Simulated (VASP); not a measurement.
Wanted: the native input for a VASP 6.6.1 run.

```
Task                   : single point
Functional             : PBEsol
Potentials or basis    : VASP PAW PBE potentials, release 64 (Co, O)
Cutoff                 : 520 eV
k mesh                 : 18 × 18 × 18
Occupations            : gaussian, width 0.1 eV
Spin                   : no spin polarisation
Dipole correction      : no
Further INCAR settings : ALGO = Normal; EDIFF = 1e-06; NBANDS = 23
```

The structure of CoO lies in POSCAR:

```
CoO
1.0
    1.6022198417      0.9250420569      5.1329417806
   -1.6022198417      0.9250420569      5.1329417806
    0.0000000000     -1.8500841138      5.1329417806
Co O
2 2
Direct
    0.9994877300      0.9994877300      0.9994877300
    0.4994905900      0.4994905900      0.4994905900
    0.3754955300      0.3754955300      0.3754955300
    0.8755255000      0.8755255000      0.8755255000
```

The input as run:

INCAR

```
SYSTEM = CoO
PREC     = Accurate       ! precision mode
ENCUT    = 520            ! plane-wave cutoff, eV
EDIFF    = 1E-6           ! SCF threshold, eV
ISMEAR   = 0              ! smearing method
SIGMA    = 0.1            ! smearing width, eV
LREAL    = .FALSE.        ! projectors in reciprocal space
LASPH    = .TRUE.         ! aspherical terms in the spheres
NELM     = 80             ! most SCF steps
ALGO     = Normal         ! electronic algorithm
ISIF     = 2              ! what is computed and relaxed
LWAVE    = .FALSE.        ! write WAVECAR
LCHARG   = .FALSE.        ! write CHGCAR
GGA      = PS             ! functional
NBANDS   = 23             ! bands
```

KPOINTS

```
Automatic mesh
0
G
  18 18 18
  0 0 0
```

Potentials or basis: VASP PAW PBE potentials, release 64 (Co, O).

The run is started by

```sh
$ cat potpaw_PBE.64/Co/POTCAR potpaw_PBE.64/O/POTCAR > POTCAR
$ mpirun -np 1 vasp_std > vasp.out
```

It gave:

| Quantity | Value |
| --- | --- |
| Pressure | -21.6 GPa |
| Largest force | 0.177 eV/Å |
| Band gap on the k mesh | zero (bands 15 and 16 overlap by 1.31 eV) |

Caveat: the cell stands under tension; the PAW data sets were made with another functional, which shifts forces and pressure a little; the run has no spin polarisation; semilocal functionals often make such compounds metallic where correlation or magnetic order opens a gap, which also shifts bond lengths.

Run time: 22 min on 1 thread of Intel(R) Xeon(R) Platinum 8488C (Sapphire Rapids), with other jobs on the host, peak memory 0.65 GiB.
